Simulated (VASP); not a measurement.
Runs of VASP 6.6.1 on Sr. The structure is that of space group Fm-3m (No. 225), or close to it. The cells are those of the table. 

```tsv
cell	gap on the mesh (eV)	pressure (GPa)
a = 4.045, b = 4.045, c = 3.958 Å, angles 60.7, 60.7, 58.6°, 1 atom	-	2.9
a = 4.647 Å, angles 60.0°, 1 atom	none	-2.0
a = 3.958 Å, angles 60.0°, 1 atom	-	3.8
a = 4.561, b = 4.561, c = 4.475 Å, angles 60.6, 60.6, 58.7°, 1 atom	none	(a)
```

Alike in all rows: task single point; level PBE; potentials or basis VASP PAW PBE potentials, release 64 (Sr_sv); no spin polarisation; k mesh 14 × 14 × 14; cutoff (eV) 520; smearing gaussian 0.15 eV.

Q: Estimate the missing entries.

A: (a) -1.6.

Caveats: the cell stands under pressure (at least some runs).

A k mesh can miss the band edges, and the runs leave out spin-orbit coupling on Sr.

A gap of «none» marks levels without a gap at the run's occupations.

Run times: 4 timed runs behind this (PBE single point) took 87 s to 11 min of wall time each, on one MPI rank of Intel Xeon 8259CL. Launch command: `mpirun -np 1 vasp_std > vasp.out`. The hosts were shared, so the times are rough.
